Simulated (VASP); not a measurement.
InWS3:

```
In W S
1.0
     4.74180    0.00000    0.00000
     0.00000    3.35877    3.45606
     0.00000   -3.35877    3.45606
In W S
1 1 3
Direct
  0.00000 0.03183 0.03183
  0.50000 0.51062 0.51062
  0.00000 0.44473 0.44473
  0.50000 0.47246 0.97916
  0.50000 0.97916 0.47246
```

| Property | Result |
| --- | --- |
| Program | VASP 6.6.1 |
| Task | relaxation of cell and atoms |
| Functional | PBE |
| Potentials or basis | VASP PAW PBE potentials, release 64 (In_d, W_sv, S) |
| Cutoff | 500 eV |
| k mesh | 8 × 8 × 8 |
| Occupations | gaussian, width 0.1 eV |
| Spin | no spin polarisation |

At the start: pressure -0.2 GPa; volume 22.02 Å³/atom.

**Question.** How do energy, volume and symmetry change on relaxing?

**Answer.** Over 20 steps the energy falls by 14.9 meV/atom and the volume is 21.69 Å³/atom (-1.5 %); space group Amm2 (No. 38, to 0.05 Å).

Step by step:
```tsv
step	energy change (eV)	largest force (eV/Å)	pressure (GPa)	volume (Å³)
1	0.0000	0.6271	-0.17	110.09
2	-0.0225	0.3322	-0.41	109.71
3	-0.0335	0.3336	-0.51	109.25
4	-0.0505	0.2993	0.19	108.36
5	-0.0602	0.2015	1.21	107.14
6	-0.0702	0.1041	0.21	108.23
7	-0.0704	0.0899	0.06	108.40
8	-0.0715	0.0806	-0.05	108.53
9	-0.0725	0.0611	-0.32	108.84
10	-0.0732	0.0487	-0.07	108.56
11	-0.0732	0.0434	0.05	108.44
12	-0.0736	0.0397	0.05	108.44
13	-0.0742	0.0343	0.05	108.43
14	-0.0737	0.0349	0.06	108.42
15	-0.0743	0.0324	0.05	108.43
16	-0.0745	0.0130	-0.08	108.55
17	-0.0745	0.0135	-0.10	108.57
18	-0.0747	0.0191	0.04	108.39
19	-0.0747	0.0186	0.03	108.40
20	-0.0747	0.0087	0.02	108.43
```

Final structure:
```xyz
5
Lattice="4.7796 0.0000 0.0000 0.0000 3.3535 3.3823 0.0000 -3.3535 3.3823" Properties=species:S:1:pos:R:3 pbc="T T T"
In    0.0000    0.0000    0.1979
W     2.3898    0.0000    3.3260
S     0.0000    0.0000    3.1657
S     2.3898   -1.7095    4.9039
S     2.3898    1.7095    4.9039
```

Time and hardware: the PBE cell relaxation behind this (5 atoms in its input) took 26 min of wall time on one MPI rank of Intel Xeon 6975P-C (Granite Rapids). Command: `mpirun -np 1 vasp_std > vasp.out`. The host was shared with other jobs.
